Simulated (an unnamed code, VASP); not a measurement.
**InSb: VASP beside the unnamed code**

```
CELL_PARAMETERS angstrom
-0.07065 3.27446 3.27446
3.27446 -0.07065 3.27446
3.27446 3.27446 -0.07065
ATOMIC_POSITIONS crystal
In 0.99824 0.99824 0.99824
Sb 0.25176 0.25176 0.25176
```

Change from the starting cell: epitaxial_111 strain +2.0%.

Alike in both runs: task single point; functional HSE06; k mesh 4 × 4 × 4; no spin polarisation.

```csv
,VASP,unnamed code
version,VASP 6.6.1,unnamed code
potentials or method,"VASP PAW PBE potentials, release 64 (In_d, Sb)","plane waves, PAW"
plane-wave cutoff (eV),520,420
occupations,"gaussian, width 0.01 eV",fixed
valence electrons in the cell,18,28
```

The unnamed code gave:

```
gap on the k mesh at the Fermi level (eV)                     : 0.24
pressure (GPa)                                                : -0.9
traceless stress, the component that is largest in VASP (GPa) : 0.47
rms of the force components (eV/Å)                            : 0.013
```

Q: Estimate VASP's values.

A: gap on the k mesh at the Fermi level (eV): 0.23; pressure (GPa): -1.4; traceless stress, the component that is largest in VASP (GPa): 0.47; rms of the force components (eV/Å): 0.008.

Atom by atom the forces differ by 0.006 eV/Å (rms over components). VASP's potentials hold 18 valence electrons a cell and the unnamed code's 28, so a difference there can come from the potentials and not from the codes. The unnamed code's warnings: stress exchange threshold loose, stress scf threshold loose.

Neither program's run includes spin-orbit coupling.
